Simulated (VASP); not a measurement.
# Ta6H7N8 in VASP: single point with PBE+D3(BJ)

Aim: the single point of Ta6H7N8 with PBE+D3(BJ).

All numbers are computed with VASP 6.6.1; they aren't measurements. Logs are shortened: lines on timing, memory, paths and dates and some standing lists are left out, and cuts for length are marked.

## (1) The cell of the first run

The cell holds a slab with vacuum, 42 atoms: a = 6.201 Å, b = 6.201 Å, c = 26.058 Å, α = 90.00°, β = 90.00°, γ = 90.00°.

## (2) Single point, PBE+D3(BJ)

File INCAR:

```
PREC = Accurate
ENCUT = 520
EDIFF = 1E-6
ISMEAR = 0
SIGMA = 0.1
LREAL = Auto
LASPH = T
NELM = 120
ALGO = Normal
ISIF = 2
LWAVE = F
LCHARG = F
LDIPOL = T
IDIPOL = 3
DIPOL = 0.5 0.5 0.473
GGA = PE
IVDW = 12
NBANDS = 140
GGA_COMPAT = F
NELMDL = -8
```

File KPOINTS:

```
Automatic mesh
0
Gamma
  3 3 1
```

File POSCAR:

```
Ta6H7N8
1.0
    6.2014901195      0.0000000000      0.0000000000
    0.0000000000      6.2014901195      0.0000000000
    0.0000000000      0.0000000000     26.0575371149
Ta N H
12 16 14
Direct
    0.5000000000      0.5000000000      0.3070128986
    0.5000000000      0.0000000000      0.3070128986
    0.0000000000      0.5000000000      0.3070128986
    0.0000000000      0.0000000000      0.3070128986
    0.7500000000      0.7500000000      0.3911558416
    0.7500000000      0.2500000000      0.3911558416
    0.2500000000      0.7500000000      0.3911558416
    0.2500000000      0.2500000000      0.3911558416
   -0.0001695946      0.0001663407      0.4794777940
   -0.0000811555      0.4998816743      0.4794690899
    0.5001161297      0.0000783391      0.4794693719
    0.5002469526      0.4997522272      0.4793689894
    0.2500000000      0.2500000000      0.3070128986
    0.2500000000      0.7500000000      0.3070128986
    0.7500000000      0.2500000000      0.3070128986
    0.7500000000      0.7500000000      0.3070128986
    0.5000000000      0.5000000000      0.3911558416
    0.5000000000      0.0000000000      0.3911558416
    0.0000000000      0.5000000000      0.3911558416
    0.0000000000      0.0000000000      0.3911558416
    0.7500355264      0.7499790698      0.4957942944
    0.7500172984      0.2499802148      0.4959582519
    0.2499879233      0.7500106469      0.4956204864
    0.2500177510      0.2499621754      0.4957933619
    0.0000077683     -0.0000160074      0.5590581952
    0.0003561293      0.5006326857      0.5590137214
    0.4993611066     -0.0003714995      0.5590127580
    0.5002724474      0.4997470192      0.5588030982
    0.9052918191      0.0946324403      0.5817093116
    0.9062104151      0.5961254323      0.5816026867
    0.4036895096      0.0935915830      0.5816025232
    0.4045153981      0.5954635037      0.5809273799
    0.0949638509      0.9052379151      0.5816361318
    0.0891230255      0.4001485484      0.5816367680
    0.5999828900      0.9109963694      0.5816352989
    0.5944561448      0.4057524273      0.5817236634
    0.7493560851      0.7492735893      0.5352398767
    0.7497304814      0.2502591668      0.5354003664
    0.2499532550      0.7500612679      0.5350690534
    0.2507209848      0.2506374010      0.5352389281
    0.4050475274      0.5948520760      0.6674658561
    0.4004012140      0.5994945768      0.6962750862
```

Potentials or basis: VASP PAW PBE potentials, release 64 (Ta_pv, N, H).

Command:

```console
$ cat potpaw_PBE.64/Ta_pv/POTCAR potpaw_PBE.64/N/POTCAR potpaw_PBE.64/H/POTCAR > POTCAR
$ mpirun -np 1 vasp_std > vasp.out
```

OUTCAR:

```text
PREC = Accurate
   ENCUT = 520
   EDIFF = 1E-6
   ISMEAR = 0
   LREAL = Auto
   LASPH = T
   NELM = 120
   ISIF = 2
   GGA = PE
   IVDW = 12
   NELMDL = -8
 IVDW          = 12

 ion  position               nearest neighbor table
   1  0.500  0.500  0.307-  13 2.19  14 2.19  15 2.19  16 2.19  17 2.19   3 3.10   2 3.10   2 3.10
                             3 3.10   8 3.10   5 3.10   6 3.10   7 3.10
   2  0.500  0.000  0.307-  13 2.19  14 2.19  15 2.19  16 2.19  18 2.19   4 3.10   1 3.10   1 3.10
                             4 3.10   8 3.10   5 3.10   6 3.10   7 3.10
   3  0.000  0.500  0.307-  13 2.19  14 2.19  15 2.19  16 2.19  19 2.19   4 3.10   1 3.10   4 3.10
                             1 3.10   8 3.10   5 3.10   6 3.10   7 3.10
   4  0.000  0.000  0.307-  13 2.19  14 2.19  15 2.19  16 2.19  20 2.19   3 3.10   2 3.10   3 3.10
                             2 3.10   8 3.10   5 3.10   6 3.10   7 3.10
   5  0.750  0.750  0.391-  17 2.19  18 2.19  19 2.19  20 2.19  16 2.19   7 3.10   6 3.10   6 3.10
                             7 3.10   2 3.10   3 3.10   4 3.10   1 3.10  12 3.18  11 3.18  10 3.18
   6  0.750  0.250  0.391-  17 2.19  18 2.19  19 2.19  20 2.19  15 2.19   8 3.10   5 3.10   5 3.10
                             8 3.10   2 3.10   3 3.10   4 3.10   1 3.10  12 3.18   9 3.18  10 3.18
   7  0.250  0.750  0.391-  17 2.19  18 2.19  19 2.19  20 2.19  14 2.19   8 3.10   5 3.10   8 3.10
                             5 3.10   2 3.10   3 3.10   4 3.10   1 3.10  12 3.18  11 3.18  10 3.18
   8  0.250  0.250  0.391-  17 2.19  18 2.19  19 2.19  20 2.19  13 2.19   7 3.10   6 3.10   7 3.10
                             6 3.10   2 3.10   3 3.10   4 3.10   1 3.10  12 3.18  10 3.18  11 3.18
   9  1.000  0.000  0.479-  25 2.07  22 2.23  24 2.23  21 2.23  23 2.23  20 2.30  11 3.10  10 3.10
[... 23 lines left out ...]
  29  0.905  0.095  0.582-  25 1.02
  30  0.906  0.596  0.582-  26 1.02
  31  0.404  0.094  0.582-  27 1.02
  32  0.405  0.595  0.581-  28 1.02
  33  0.095  0.905  0.582-  25 1.02
  34  0.089  0.400  0.582-  26 1.02
  35  0.600  0.911  0.582-  27 1.02
  36  0.594  0.406  0.582-  28 1.02
  37  0.749  0.749  0.535-  21 1.03
  38  0.750  0.250  0.535-  22 1.03
  39  0.250  0.750  0.535-  23 1.03
  40  0.251  0.251  0.535-  24 1.03
  41  0.405  0.595  0.667-  42 0.75
  42  0.400  0.599  0.696-  41 0.75

  LATTYP: Found a simple tetragonal cell.
 ALAT       =     6.2014901195
 C/A-ratio  =     4.2018186940

  Lattice vectors:

 A1 = (   6.2014901195,   0.0000000000,   0.0000000000)
 A2 = (   0.0000000000,   6.2014901195,   0.0000000000)
 A3 = (   0.0000000000,   0.0000000000,  26.0575371149)

Analysis of symmetry for initial positions (statically):
=====================================================================
 Subroutine PRICEL returns:
 Original cell was already a primitive cell.

 Routine SETGRP: Setting up the symmetry group for a
 simple tetragonal supercell.

 Subroutine GETGRP returns: Found  1 space group operations
 (whereof  1 operations were pure point group operations)
 out of a pool of 16 trial point group operations.

The static configuration has the point symmetry C_1 .

Analysis of symmetry for dynamics (positions and initial velocities):
=====================================================================
 Subroutine PRICEL returns:
 Original cell was already a primitive cell.

 Routine SETGRP: Setting up the symmetry group for a
 simple tetragonal supercell.

 Subroutine GETGRP returns: Found  1 space group operations
 (whereof  1 operations were pure point group operations)
 out of a pool of 16 trial point group operations.

The dynamic configuration has the point symmetry C_1 .

 Subroutine INISYM returns: Found  1 space group operations
 (whereof  1 operations are pure point group operations),
 and found     1 'primitive' translations

----------------------------------------------------------------------------------------

                                     Primitive cell

  volume of cell :    1002.1333

  direct lattice vectors                    reciprocal lattice vectors
     6.201490119  0.000000000  0.000000000     0.161251567  0.000000000  0.000000000
     0.000000000  6.201490119  0.000000000     0.000000000  0.161251567  0.000000000
[... 99 lines left out ...]
 Grid dimensions read from file:
 generate k-points for:    3    3    1

 Generating k-lattice:

  Cartesian coordinates                     Fractional coordinates (reciprocal lattice)
     0.053750522  0.000000000  0.000000000     0.333333333  0.000000000  0.000000000
     0.000000000  0.053750522  0.000000000     0.000000000  0.333333333  0.000000000
     0.000000000  0.000000000  0.038376612     0.000000000  0.000000000  1.000000000

  Length of vectors
     0.053750522  0.053750522  0.038376612

  Shift w.r.t. Gamma in fractional coordinates (k-lattice)
     0.000000000  0.000000000  0.000000000

 Subroutine IBZKPT returns following result:
 ===========================================

 Found      5 irreducible k-points:

 Following reciprocal coordinates:
            Coordinates               Weight
  0.000000  0.000000  0.000000      1.000000
  0.333333  0.000000  0.000000      2.000000
  0.000000  0.333333  0.000000      2.000000
  0.333333  0.333333  0.000000      2.000000
 -0.333333  0.333333  0.000000      2.000000
   k-points           NKPTS =      5   k-points in BZ     NKDIM =      5   number of bands    NBANDS=    140
   number of dos      NEDOS =    301   number of ions     NIONS =     42
   total plane-waves  NPLWV = 451584
   dimension x,y,z NGX =    48 NGY =   48 NGZ =  196
   dimension x,y,z NGXF=    96 NGYF=   96 NGZF=  392
   ions per type =              12  16  14
   NGX,Y,Z   is equivalent  to a cutoff of  12.87, 12.87, 12.50 a.u.
   NGXF,Y,Z  is equivalent  to a cutoff of  25.74, 25.74, 25.01 a.u.
 SYSTEM =  unknown system
   PREC   = accura    normal or accurate (medium, high low for compatibility)
   ISTART =      0    job   : 0-new  1-cont  2-samecut
   ICHARG =      2    charge: 1-file 2-atom 10-const
   ISPIN  =      1    spin polarized calculation?
   LNONCOLLINEAR =      F non collinear calculations
   LSORBIT =      F    spin-orbit coupling
   LASPH  =      T    aspherical Exc in radial PAW
   ENCUT  =  520.0 eV  38.22 Ry    6.18 a.u.  11.53 11.53 48.45*2*pi/ulx,y,z
   NELM   =    120;   NELMIN=  2; NELMDL= -8     # of ELM steps
   EDIFF  = 0.1E-05   stopping-criterion for ELM
   LREAL  =      T    real-space projection
   EDIFFG = 0.1E-04   stopping-criterion for IOM
   NSW    =      0    number of steps for IOM
   IBRION =     -1    ionic relax: 0-MD 1-quasi-New 2-CG
   NFREE  =      0    steps in history (QN), initial steepest desc. (CG)
   ISIF   =      2    stress and relaxation
   ISYM   =      2    0-nonsym 1-usesym 2-fastsym
   POTIM  = 0.5000    time-step for ionic-motion
   TEBEG  =    0.0;   TEEND  =   0.0 temperature during run
   PSTRESS=    0.0 pullay stress
   NELECT =     226.0000    total number of electrons
   NUPDOWN=      -1.0000    fix difference up-down
   EMIN   =  10.00;   EMAX   =-10.00  energy-range for DOS
   EFERMI =   0.00;   METHOD = LEGACY
   ISMEAR =     0;   SIGMA  =   0.10  broadening in eV -4-tet -1-fermi 0-gaus
   EFERMI_NEDOS =   21; number of points for ismear=-14 and -15
   IALGO  =     38    algorithm
   IMIX   =      4    mixing-type and parameters
     AMIX     =   0.40;   BMIX     =  1.00
     AMIX_MAG =   1.60;   BMIX_MAG =  1.00
  volume/ion in A,a.u.               =      23.86       161.02
  Fermi-wavevector in a.u.,A,eV,Ry     =   0.996481  1.883077 13.510245  0.992975
  Thomas-Fermi vector in A             =   2.128573
   LORBIT       =      0    0 simple, 1 ext, 2 COOP (PROOUT), +10 PAW based schemes
   GGA     = PE    functional components
   LHFCALC =     F    Hartree Fock is set to
   AEXX    =    0.0000 exact exchange contribution
   IVDW    =    12    specifies the selected vdW correction
   LEPSILON=     F    determine dielectric tensor
   LRPA    =     F    only Hartree local field effects (RPA)
 non-spin polarized calculation
 Gauss-broadening in eV      SIGMA  =   0.10
  energy-cutoff  :      520.00
  volume of cell :     1002.13
 maximum number of plane-waves:     27045
 NGX is ok and might be reduce to    48
   NGX = 23   NGY = 23   NGZ = 97

 dipolmoment           0.000000      0.000000      0.052305 electrons x Angstroem

 number of electron     226.0000022 magnetization

 dipolmoment           0.000000      0.000000     -0.205176 electrons x Angstroem

 Free energy of the ion-electron system (eV)
  ---------------------------------------------------
  ext. energy  EPLUGINS =         0.00000000
  ---------------------------------------------------
  free energy    TOTEN  =      -339.84376258 eV

  energy without entropy =     -339.77875978  energy(sigma->0) =     -339.81126118

 E-fermi :   0.3672     XC(G=0):  -5.1188

 val. band max:        0.3186736719   @ k =   0.3333   0.3333   0.0000
 cond. band min:       0.3839033376   @ k =   0.3333   0.3333   0.0000
 fundamental gap:      0.0652296657
 Fermi energy:         0.3671708739

 k-point     1 :       0.0000    0.0000    0.0000
  band No.  band energies     occupation
      1     -35.9645      2.00000
      2     -35.9644      2.00000
      3     -35.9434      2.00000
      4     -35.9431      2.00000
      5     -35.8972      2.00000
      6     -35.8701      2.00000
[... 629 lines left out ...]
    124       1.8815      0.00000
    125       1.8817      0.00000
 [bands above 125 left out]

------------------------ aborting loop because EDIFF is reached ----------------------------------------

 vacuum level on the upper side and lower side of the slab       (xc-potential included)        -0.575         0.369

 Edisp (eV)   -9.09388

 E8    (eV) :    -4.0208

  FORCE on cell =-STRESS in cart. coord.  units (eV):
  Direction    XX          YY          ZZ          XY          YZ          ZX
  --------------------------------------------------------------------------------------
  -------------------------------------------------------------------------------------
  Total     -20.33531   -20.32338    -6.13154     2.01260     0.02122    -0.02072
  in kB     -32.51142   -32.49234    -9.80290     3.21768     0.03393    -0.03313
  external pressure =      -24.94 kB  Pullay stress =        0.00 kB

 VOLUME and BASIS-vectors are now :
 -----------------------------------------------------------------------------
  energy-cutoff  :      520.00
  volume of cell :     1002.13
      direct lattice vectors                 reciprocal lattice vectors
     6.201490119  0.000000000  0.000000000     0.161251567  0.000000000  0.000000000
     0.000000000  6.201490119  0.000000000     0.000000000  0.161251567  0.000000000
     0.000000000  0.000000000 26.057537115     0.000000000  0.000000000  0.038376612

 POSITION                                       TOTAL-FORCE (eV/Angst)
 -----------------------------------------------------------------------------------
      3.10075      3.10075      8.00000        -0.001449      0.001480      1.511727
      3.10075      0.00000      8.00000        -0.000812     -0.001418      1.506516
      0.00000      3.10075      8.00000         0.001388      0.000791      1.506521
      0.00000      0.00000      8.00000         0.001859     -0.001868      1.507042
      4.65112      4.65112     10.19256         0.004786      0.004184      0.154240
      4.65112      1.55037     10.19256         0.000462     -0.000469      0.178734
[... 34 lines left out ...]
      2.51190      3.68897     17.39252         0.000341     -0.000355      0.036535
      2.48308      3.71776     18.14321        -0.001880      0.001900     -0.031877
 -----------------------------------------------------------------------------------
    total drift:                                0.001078     -0.000935     -0.005584

  FREE ENERGIE OF THE ION-ELECTRON SYSTEM (eV)
  ---------------------------------------------------
  free  energy   TOTEN  =      -348.9376410719 eV

  energy  without entropy=     -348.8726382700  energy(sigma->0) =     -348.90513967

 vacuum level on the upper side and lower side of the slab         3.173         4.130
```

Wall time 1.5 h (1 thread of Intel Xeon 8259CL, shared host); peak memory 1.1 GiB.

Results:

```
Free energy                : -348.9376 eV
Largest force              : 1.512 eV/Å
Band gap on the k mesh     : zero (bands 113 and 114 overlap by 0.29 eV)
Dispersion energy per atom : -0.217 eV
```

Forces in eV/Å, atoms in the order of the input:
```
Ta  -0.001  0.001  1.512
Ta  -0.001 -0.001  1.507
Ta   0.001  0.001  1.507
Ta   0.002 -0.002  1.507
Ta   0.005  0.004  0.154
Ta   0.000  0.000  0.179
Ta   0.000  0.000  0.135
Ta  -0.004 -0.005  0.154
Ta  -0.013  0.013 -0.043
Ta  -0.012 -0.009 -0.024
Ta   0.009  0.012 -0.025
Ta   0.016 -0.015 -0.004
N    0.000  0.000 -0.813
N    0.000  0.000 -0.799
N   -0.001  0.001 -0.827
N    0.000  0.000 -0.813
N   -0.004  0.004 -0.900
N   -0.004 -0.004 -0.879
N    0.004  0.003 -0.879
N    0.003 -0.003 -0.872
N    0.000  0.006  0.024
N    0.004 -0.005  0.031
N    0.000 -0.001  0.018
N   -0.006  0.000  0.024
N    0.000  0.000  0.051
N    0.023 -0.009  0.048
N    0.010 -0.024  0.050
N   -0.013  0.012  0.027
H   -0.004  0.005 -0.005
H   -0.002  0.006 -0.007
H   -0.005  0.003 -0.007
H   -0.006  0.007 -0.005
H    0.005 -0.006 -0.005
H   -0.002  0.004 -0.017
H   -0.005  0.004 -0.018
H    0.001 -0.002 -0.009
H   -0.006 -0.003  0.004
H   -0.003  0.003 -0.003
H    0.004 -0.005  0.011
H    0.003  0.006  0.004
H    0.000  0.000  0.037
H   -0.002  0.002 -0.032
```

Levels at points of the mesh, in eV from the Fermi level:
```csv
k point,band 109,band 110,band 111,band 112,band 113,band 114,band 115,band 116,band 117,band 118
"(0.00, 0.00, 0.00)",-0.72,-0.55,-0.28,-0.28,-0.13,0.32,0.32,0.77,1.31,1.31
```

Caveat: spin-orbit coupling is left out, which moves the levels of the heavy elements.
